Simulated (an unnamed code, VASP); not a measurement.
## SiGeO4 in VASP and in the unnamed code

```
Si Ge O
1.0
     0.00000    3.90301    3.90301
     3.90301    0.00000    3.90301
     3.90301    3.90301    0.00000
Si Ge O
1 1 4
Direct
  0.75000 0.75000 0.75000
  0.50000 0.50000 0.50000
  0.11202 0.62933 0.62933
  0.62933 0.11202 0.62933
  0.62933 0.62933 0.11202
  0.62933 0.62933 0.62933
```

Alike in both runs: functional PBE; k mesh 6 × 6 × 6; occupations gaussian, width 0.02 eV; no spin polarisation.

The unnamed code relaxed the structure, and its values are those at the end. VASP's run is a single point on that final structure, the one shown.

|  | VASP | unnamed code |
| --- | --- | --- |
| version | VASP 6.6.1 | unnamed code |
| potentials or method | VASP PAW PBE potentials, release 64 (Si, Ge_d, O_h) | scalar-relativistic, plane waves, PAW |
| plane-wave cutoff (eV) | 1340 | 420 |
| valence electrons in the cell | 42 | 42 |

VASP gave:

| Quantity | Value |
| --- | --- |
| gap on the k mesh at the Fermi level (eV) | 3.67 |
| least direct gap on the mesh (eV) | 3.67 |
| pressure (GPa) | -3.9 |
| rms of the force components (eV/Å) | 0.035 |

Q: Estimate the unnamed code's values.

A: gap on the k mesh at the Fermi level (eV): 3.66; least direct gap on the mesh (eV): 3.67; pressure (GPa): -3.5; rms of the force components (eV/Å): 0.000.

The functional is the same, so the differences come from potentials, cutoffs and numerics. The unnamed code's warnings: stress scf threshold loose.

Run times:

|  | VASP | unnamed code |
| --- | --- | --- |
| wall time | not given | 9.3 s |
| run on | 1 core | 1 thread |
| processor | Intel Xeon Platinum 8259CL (Skylake/Cascade Lake) | Intel Xeon 6975P-C (Granite Rapids) |
| launch command | `mpirun -np 1 vasp_std > vasp.out` | `dft run input.yaml --threads 1 --pin off --max-ram 2048MiB --backend cpu --events-out ev --progress --plain --runs-dir out` |

Each time is that of a single run on a host shared with other jobs, which can slow it. The unnamed code's time covers its whole relaxation, of 3 steps. The unnamed code was a development build.
